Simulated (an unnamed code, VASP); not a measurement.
# AlN in VASP and in the unnamed code

```
Al N
1.0
     0.00000    2.18399    2.18399
     2.18399    0.00000    2.18399
     2.18399    2.18399    0.00000
Al N
1 1
Direct
  0.00000 0.00000 0.00000
  0.25000 0.25000 0.25000
```

Alike in both runs: task single point; functional LDA; k mesh 8 × 8 × 8; occupations gaussian, width 0.1 eV; no spin polarisation.

|  | VASP | unnamed code |
| --- | --- | --- |
| version | VASP 6.6.1 | unnamed code |
| potentials or method | VASP PAW LDA potentials, release 64 (Al, N), cutoff 600 eV | scalar-relativistic, plane waves, PAW |
| valence electrons in the cell | 8 | 8 |

|  | VASP | unnamed code | unnamed code less VASP |
| --- | --- | --- | --- |
| gap on the k mesh at the Fermi level (eV) | 3.22 | 3.24 | +0.018 |
| least direct gap on the mesh (eV) | 4.23 | 4.23 | -0.007 |
| pressure (GPa) | -3.1 | -3.6 | -0.51 |

LDA's correlation is that of Perdew and Zunger in VASP and of Perdew and Wang (1992) in the unnamed code.

Cost of the runs:

- unnamed code: 0.22 s of wall time on 4 threads of an Intel Xeon 6975P-C (Granite Rapids), started by `dft run input.yaml --threads 4 --pin off --max-ram 10240MiB --backend cpu --events-out ev --progress --plain --runs-dir out`.

Each run was timed once on a host shared with other jobs, which can slow it. A time includes anything else that the run computed. The unnamed code was a development build.
